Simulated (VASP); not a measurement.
Set up this calculation in VASP 6.6.1, as the native input.

```yaml
Task: single point
Functional: LDA
Potentials_or_basis: VASP PAW LDA potentials, release 64 (Ga_d, N)
Cutoff: 520 eV
k_mesh: 6 × 6 × 6
Occupations: gaussian, width 0.05 eV
Spin: no spin polarisation
Dipole_correction: no
Further_INCAR_settings: LREAL = Auto; ALGO = Normal; EDIFF = 1e-06; NBANDS = 86
```

The structure of GaN lies in POSCAR:

```
GaN
1.0
    0.0002728531      4.1804055260     -4.1810226975
   -4.1805829931      0.0001269209     -4.1806229235
   -4.1807630750      4.1801858340      0.0000531611
Ga N
8 8
Direct
    0.5000425896      0.4999336196      0.0000345050
    0.0000310011      0.4999156998      0.0000303111
    0.5000016594      0.0001151852     -0.0001139968
    0.0000213225     -0.0001066510      0.0000367119
    0.4999219334      0.5003084602      0.4998910731
    0.0000204381      0.4999359492      0.5000669741
    0.5000211319      0.0001091876      0.5000400170
   -0.0001217963      0.0000953315      0.5000256727
    0.7502166654      0.7498244344      0.2498608714
    0.2500230592      0.7497761228      0.2499715123
    0.7500644947      0.2500957563      0.2498732399
    0.2502268188      0.2494251824      0.2502405093
    0.7498082910      0.7504177665      0.7497541520
    0.2498859099      0.7498451643      0.7502042795
    0.7499877365      0.2501879530      0.7500069239
    0.2498487441      0.2501208380      0.7500772431
```

This cell differs from its parent crystal: atom 5 moved 0.75 Å, then relaxed in part.

The input as run:

INCAR

```
ALGO = Normal
EDIFF = 1E-6
ENCUT = 520
GGA = CA
ISIF = 2
ISMEAR = 0
KPAR = 4
LASPH = True
LCHARG = False
LREAL = Auto
LWAVE = False
NBANDS = 86
NELM = 60
PREC = Accurate
SIGMA = 0.05
```

KPOINTS

```
k-points
0
Gamma
  6 6 6
```

Potentials or basis: VASP PAW LDA potentials, release 64 (Ga_d, N).

Launch:

```console
$ cat potpaw_LDA.64/Ga_d/POTCAR potpaw_LDA.64/N/POTCAR > POTCAR
$ mpirun -np 4 vasp_std > vasp.out
```

Results of the run:

The pressure is 1.5 GPa and the largest force is 0.009 eV/Å. The band gap on the k mesh is 0.62 eV.

Caveat: the cell differs from its parent crystal (atom 5 moved 0.75 Å, then relaxed in part).

It took 17 min on 4 MPI ranks on Intel(R) Xeon(R) Platinum 8559C (Emerald Rapids), on a shared host, peak memory 0.86 GiB a rank.
